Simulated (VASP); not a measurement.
**Ti3H: single point with PBE**

System: Ti3H, a slab with vacuum.

```
Ti H
1.0
     4.60374    0.00000    0.00000
    -2.30187    3.98696    0.00000
     0.00000    0.00000   22.49682
Ti H
6 2
Direct
  0.66667 0.33333 0.17780
  0.33333 0.66667 0.21957
  0.00000 0.00000 0.26135
  0.66667 0.33333 0.29805
  0.33333 0.66667 0.33046
  0.00000 0.00000 0.37769
  0.41854 0.00000 0.51104
  0.58146 0.00000 0.51104
```

| Property | Result |
| --- | --- |
| Program | VASP 6.6.1 |
| Task | single point |
| Functional | PBE |
| Potentials or basis | VASP PAW PBE potentials, release 64 (Ti_sv, H) |
| Cutoff | 520 eV |
| k mesh | 6 × 6 × 1 |
| Occupations | gaussian, width 0.1 eV |
| Spin | no spin polarisation |

* Largest force: 0.569 eV/Å
* Band gap on the k mesh: zero (bands 37 and 38 overlap by 0.25 eV)

Forces on the atoms (eV/Å):
```
Ti   0.000  0.006  0.137
Ti   0.000 -0.013  0.493
Ti   0.000 -0.001 -0.569
Ti   0.000  0.008 -0.034
Ti   0.000  0.002 -0.013
Ti   0.000 -0.005 -0.089
H   -0.001  0.002  0.038
H    0.001  0.002  0.038
```

Levels at points of the mesh, in eV from the Fermi level:
```tsv
k point	band 34	band 35	band 36	band 37	band 38	band 39	band 40	band 41
(0.00, 0.00, 0.00)	-0.45	-0.45	-0.16	-0.16	-0.13	0.04	0.04	0.55
(0.50, 0.00, 0.00)	-0.37	-0.30	-0.26	-0.11	0.05	0.11	0.41	0.61
(0.00, 0.50, 0.00)	-0.37	-0.34	-0.27	-0.11	0.05	0.08	0.41	0.60
```

Run time: 7.4 min on 1 thread of AMD EPYC 9R45 96-Core Processor (Zen 5), on a shared host, peak memory 0.53 GiB.
